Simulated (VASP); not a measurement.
A run of VASP 6.6.1 is set up as follows.

File INCAR:

```
SYSTEM = Mn
  PREC = Accurate
  ENCUT = 540
  EDIFF = 1E-6
  ISMEAR = -1
  SIGMA = 0.05
  LREAL = .False.
  LASPH = .True.
  NELM = 300
  ALGO = All
  ISIF = 2
  LWAVE = .False.
  LCHARG = .False.
  ISPIN = 2
  MAGMOM = 3 3 3 3 3 3 3 3
  LORBIT = 11
  LMAXMIX = 4
  GGA = RP
  NBANDS = 66
  GGA_COMPAT = .False.
  ISEARCH = 1
  KPAR = 4
```

KPOINTS

```
Automatic mesh
0
Gamma
  6 6 6
  0 0 0
```

The input POSCAR:

```
Mn
1.0
    4.4491659186      0.0000000000      0.0000000000
    0.0000000000      4.4491659186      0.0000000000
    0.0000000000      0.0000000000      4.4491659186
Mn
8
Direct
    0.0000000000      1.0000000000      0.0000000000
    0.5000000000      0.5000000000      0.5000000000
    0.2500000000      0.0000000000      0.5000000000
    0.7500000000      0.0000000000      0.5000000000
    0.5000000000      0.2500000000      1.0000000000
    0.5000000000      0.7500000000      1.0000000000
    1.0000000000      0.5000000000      0.2500000000
    1.0000000000      0.5000000000      0.7500000000
```

Potentials or basis: VASP PAW PBE potentials, release 64 (Mn_pv).

The run is started by

```sh
$ cat potpaw_PBE.64/Mn_pv/POTCAR > POTCAR
$ mpirun -np 4 vasp_std > vasp.out
```

(1) What does it give for the net moment?

(2) Predict the site moments.

(3) Estimate the pressure.

Results:

(1) -1.14 μB per cell.

(2) Mn -0.41, -0.05 (each value once) μB.

(3) 0.3 GPa.

Caveat: the PAW data sets were made with another functional, which shifts forces and pressure a little.

Cost: the RPBE single point behind this (8 atoms in its input) took 6.9 min on 4 MPI ranks of Intel Xeon Platinum 8375C (Ice Lake). The host was shared with other jobs, which can slow a run.
